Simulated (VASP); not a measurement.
Wanted: the native input for a VASP 6.6.1 run.

- Task: single point
- Functional: PBE
- Dispersion: D3(BJ)
- Potentials or basis: VASP PAW PBE potentials, release 64 (In_d, Sb)
- Cutoff: 400 eV
- k mesh: 6 × 6 × 1
- Occupations: gaussian, width 0.05 eV
- Spin: no spin polarisation
- Dipole correction: yes
- Further INCAR settings: ALGO = Normal; EDIFF = 1e-06; NBANDS = 26; NELMDL = -8

The structure of InSb lies in POSCAR:

```
InSb
1.0
    4.6453223757      0.0000000000      0.0000000000
   -2.3226611879      4.0229671861      0.0000000000
    0.0000000000      0.0000000000     19.0491149520
In Sb
2 2
Direct
    0.3333333333      0.6666666667      0.2768925217
    0.7777777778      0.5555555556      0.5459106619
    0.6666666667      0.3333333333      0.2362314476
    0.4444444444      0.8888888889      0.5052495877
```

These files were run (other wordings do the same):

INCAR

```
SYSTEM = InSb
PREC = Accurate
ENCUT = 400
EDIFF = 1E-6
ISMEAR = 0
SIGMA = 0.05
LREAL = .False.
LASPH = .True.
NELM = 120
ALGO = Normal
ISIF = 2
LWAVE = .False.
LCHARG = .True.
LDIPOL = .True.
IDIPOL = 3
DIPOL = 0.5 0.5 0.391
GGA = PE
IVDW = 12
LELF = .True.
LVHAR = .True.
LVACPOTAV = .True.
NBANDS = 26
GGA_COMPAT = .False.
NELMDL = -8
```

KPOINTS

```
regular mesh
0
Gamma
  6 6 1
  0 0 0
```

Potentials or basis: VASP PAW PBE potentials, release 64 (In_d, Sb).

Run with:

```bash
$ cat potpaw_PBE.64/In_d/POTCAR potpaw_PBE.64/Sb/POTCAR > POTCAR
$ mpirun -np 1 vasp_std > vasp.out
```

Results of the run:

The largest force is 0.167 eV/Å and the band gap on the k mesh is 0.08 eV. The dispersion energy per atom is -0.179 eV.

Caveat: semilocal functionals underestimate gaps, and a narrow one can read as zero; spin-orbit coupling is left out, which moves the levels of the heavy elements.

Run time: 2.3 min on 1 thread of Intel Xeon 8481C, on a shared host, peak memory 0.37 GiB.
